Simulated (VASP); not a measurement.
A run of VASP 6.6.1 is set up as follows.

File INCAR:

```
SYSTEM = Si
ALGO = Normal
EDIFF = 1E-6
ENCUT = 520
GGA = CA
ISIF = 2
ISMEAR = 0
LASPH = .TRUE.
LCHARG = .FALSE.
LREAL = .FALSE.
LWAVE = .FALSE.
NBANDS = 16
NELM = 60
PREC = Accurate
SIGMA = 0.05
```

File KPOINTS:

```
k-points
0
G
  10 10 6
  0 0 0
```

POSCAR

```
Si
1.0
    0.0000000000     -2.7007989451     -2.7007989451
    0.0000000000      2.7007989451     -2.7007989451
    5.1493432687      0.0000000000      0.0000000000
Si
4
Direct
    0.5000000000      0.5000000000     -0.0122186067
    0.0000000000      0.0000000000      0.5122186067
    0.0000000000      0.5000000000      0.2500000000
    0.5000000000      0.0000000000      0.7500000000
```

Potentials or basis: VASP PAW LDA potentials, release 64 (Si).

Run with:

```console
$ cat potpaw_LDA.64/Si/POTCAR > POTCAR
$ mpirun -np 1 vasp_std > vasp.out
```

Problem. Estimate the band gap on the k mesh.

Solution. 0.07 eV.

Problem. What does it give for the pressure?

Solution. 5.3 GPa.

Stress tensor (GPa, compression positive):
```
7.61 0.00 0.00
0.00 4.11 0.00
0.00 0.00 4.11
```

Caveat: the cell differs from its parent crystal (atoms displaced along a vibrational mode, the cell strained); the cell stands under pressure; forces of over 1 eV/Å act on the atoms, so gaps and moduli don't describe the material at rest. A k mesh can miss the band edges.

The LDA single point behind this (4 atoms in its input) took 31 s (wall time) on one MPI rank of AMD EPYC 9R45 (Zen 5). The host was shared, so the time is rough.
